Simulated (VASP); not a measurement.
# Ir3Cl (Pm-3m) in VASP: further runs, part 2 of 2

VASP 6.6.1. The steps go on from the part before.

### Step 3. Single point, PBE, collinear spin

File INCAR:

```
SYSTEM = Ir3Cl
PREC = Accurate
ENCUT = 500
EDIFF = 1E-6
ISMEAR = 0
SIGMA = 0.1
LREAL = .FALSE.
LASPH = .TRUE.
NELM = 200
ALGO = Normal
ISIF = 2
LWAVE = .FALSE.
LCHARG = .FALSE.
ISPIN = 2
MAGMOM = 1 1 1 0
LORBIT = 11
LMAXMIX = 4
GGA = PE
NBANDS = 29
GGA_COMPAT = .FALSE.
```

File KPOINTS:

```
Automatic mesh
0
G
  4 4 4
  0 0 0
```

File POSCAR:

```
Ir3Cl
1.0
    4.0133443630      0.0000000000      0.0000000000
    0.0000000000      4.0133443630      0.0000000000
    0.0000000000      0.0000000000      4.0133443630
Ir Cl
3 1
Direct
    0.0000000000      0.5000000000      0.5000000000
    0.5000000000      0.0000000000      0.5000000000
    0.5000000000      0.5000000000      0.0000000000
    0.0000000000      0.0000000000      0.0000000000
```

Potentials or basis: VASP PAW PBE potentials, release 64 (Ir, Cl).

Launch:

```sh
> cat potpaw_PBE.64/Ir/POTCAR potpaw_PBE.64/Cl/POTCAR > POTCAR
> mpirun -np 1 vasp_std > vasp.out
```

OUTCAR:

```text
SYSTEM = Ir3Cl
   PREC = Accurate
   ENCUT = 500
   EDIFF = 1E-6
   ISMEAR = 0
   LREAL = .FALSE.
   LASPH = .TRUE.
   NELM = 200
   ISIF = 2
   ISPIN = 2
   LORBIT = 11
   GGA = PE

 ion  position               nearest neighbor table
   1  0.000  0.500  0.500-   2 2.84   3 2.84   4 2.84   3 2.84   4 2.84   2 2.84   4 2.84   4 2.84
                             2 2.84   3 2.84   3 2.84   2 2.84
   2  0.500  0.000  0.500-   1 2.84   3 2.84   4 2.84   3 2.84   4 2.84   1 2.84   3 2.84   3 2.84
                             1 2.84   4 2.84   4 2.84   1 2.84
   3  0.500  0.500  0.000-   1 2.84   2 2.84   4 2.84   1 2.84   2 2.84   2 2.84   4 2.84   2 2.84
                             1 2.84   4 2.84   1 2.84   4 2.84
   4  0.000  0.000  0.000-   1 2.84   2 2.84   3 2.84   1 2.84   2 2.84   1 2.84   3 2.84   1 2.84
                             2 2.84   3 2.84   2 2.84   3 2.84

[... 857 lines left out ...]

 POSITION                                       TOTAL-FORCE (eV/Angst)
 -----------------------------------------------------------------------------------
      0.00000      2.00667      2.00667         0.000000      0.000000      0.000000
      2.00667      0.00000      2.00667         0.000000      0.000000      0.000000
      2.00667      2.00667      0.00000         0.000000      0.000000      0.000000
      0.00000      0.00000      0.00000         0.000000      0.000000      0.000000
 -----------------------------------------------------------------------------------
    total drift:                                0.000000      0.000000     -0.000000

  FREE ENERGIE OF THE ION-ELECTRON SYSTEM (eV)
  ---------------------------------------------------
  free  energy   TOTEN  =       -23.0312674824 eV

  energy  without entropy=      -22.9848378375  energy(sigma->0) =      -23.00805266

 total charge

# of ion       s       p       d       tot
------------------------------------------
    1        0.581   0.431   6.935   7.947
    2        0.581   0.431   6.935   7.947
    3        0.581   0.431   6.935   7.947
    4        1.682   3.163   0.000   4.844
--------------------------------------------------
tot          3.423   4.455  20.806  28.684

 magnetization (x)

# of ion       s       p       d       tot
------------------------------------------
    1        0.000   0.000   0.000   0.000
    2        0.000   0.000   0.000   0.000
    3        0.000   0.000   0.000   0.000
    4        0.000   0.000   0.000   0.000
--------------------------------------------------
tot          0.000   0.000   0.001   0.002
```

It took 50 s on 1 thread of Intel Xeon 8481C, shared host; peak memory 0.2 GiB.

What came out:

| Item | Value |
| --- | --- |
| Free energy | -23.0313 eV |
| Pressure | -10.3 GPa |
| Band gap on the k mesh | zero (filled and empty bands overlap) |
| Net moment | 0.00 μB per cell |
| Valence electrons inside the program's atomic spheres | Ir 7.95; Cl 4.84 |

Caveat: the k points lie up to 0.39 Å⁻¹ apart, too coarse for converged energies and pressures of a metal; spin-orbit coupling is left out, which moves the levels of the heavy elements.

### Step 4. Single point, PBE

This run uses another cell than the first one, of 15.23 Å³/atom.

File INCAR:

```
SYSTEM = Ir3Cl
ALGO     = Normal         ! electronic algorithm
EDIFF    = 1E-6           ! SCF threshold, eV
ENCUT    = 500            ! plane-wave cutoff, eV
GGA      = PE             ! functional
GGA_COMPAT= .False.      
ISIF     = 2              ! what is computed and relaxed
ISMEAR   = 0              ! smearing method
LASPH    = .True.         ! aspherical terms in the spheres
LCHARG   = .True.         ! write CHGCAR
LELF     = .True.         ! ELF
LREAL    = .False.        ! projectors in reciprocal space
LVHAR    = .True.       
LWAVE    = .False.        ! write WAVECAR
NBANDS   = 25             ! bands
NELM     = 120            ! most SCF steps
PREC     = Accurate       ! precision mode
SIGMA    = 0.1            ! smearing width, eV
```

File KPOINTS:

```
k-points
0
Gamma
  4 4 4
  0 0 0
```

File POSCAR:

```
Ir3Cl
1.0
    3.9347046624      0.0000000000      0.0000000000
    0.0000000000      3.9347046624      0.0000000000
    0.0000000000      0.0000000000      3.9347046624
Ir Cl
3 1
Direct
    0.0000000000      0.5000000000      0.5000000000
    0.5000000000      0.0000000000      0.5000000000
    0.5000000000      0.5000000000      0.0000000000
    0.0000000000      0.0000000000      0.0000000000
```

Launch:

```sh
> cat potpaw_PBE.64/Ir/POTCAR potpaw_PBE.64/Cl/POTCAR > POTCAR
> mpirun -np 1 vasp_std > vasp.out
```

It took 28 s on 1 thread of Intel Xeon (Emerald Rapids), shared host; peak memory 0.17 GiB.

The run converged. Its results:

```
Free energy            : -23.1525 eV
Pressure               : 0.4 GPa
Band gap on the k mesh : zero (bands 17 and 18 overlap by 1.30 eV)
```

Levels at points of the mesh, in eV from the Fermi level:
```csv
k point,band 15,band 16,band 17,band 18,band 19,band 20
"(0.00, 0.00, 0.00)",0.13,0.13,1.27,1.80,1.80,1.80
"(0.50, 0.00, 0.00)",-1.72,-0.99,0.17,0.17,0.32,1.63
"(0.50, 0.50, 0.00)",-1.64,-0.72,-0.46,0.38,0.38,0.53
"(0.50, 0.50, 0.50)",-0.75,-0.75,-0.14,1.29,1.29,1.29
```

Caveat: the k points lie up to 0.40 Å⁻¹ apart, too coarse for converged energies and pressures of a metal; spin-orbit coupling is left out, which moves the levels of the heavy elements.

### Step 5. The runs side by side

| task | spin | cell | gap on the mesh (eV) | pressure (GPa) |
| --- | --- | --- | --- | --- |
| relaxation of cell and atoms | off | relaxed from a = 4.013 Å, 4 atoms | none | -0.3 |
| single point | collinear | a = 4.013 Å, 4 atoms | none | -10.3 |
| single point | off | a = 3.935 Å, 4 atoms | none | 0.4 |

Alike in all rows: level PBE; potentials or basis VASP PAW PBE potentials, release 64 (Ir, Cl); k mesh 4 × 4 × 4; cutoff (eV) 500; smearing gaussian 0.1 eV.

Caveats: all runs use coarse meshes; spin-orbit coupling is left out, which moves the levels of the heavy elements.

Absolute energies hang on the potentials; compare differences alone.
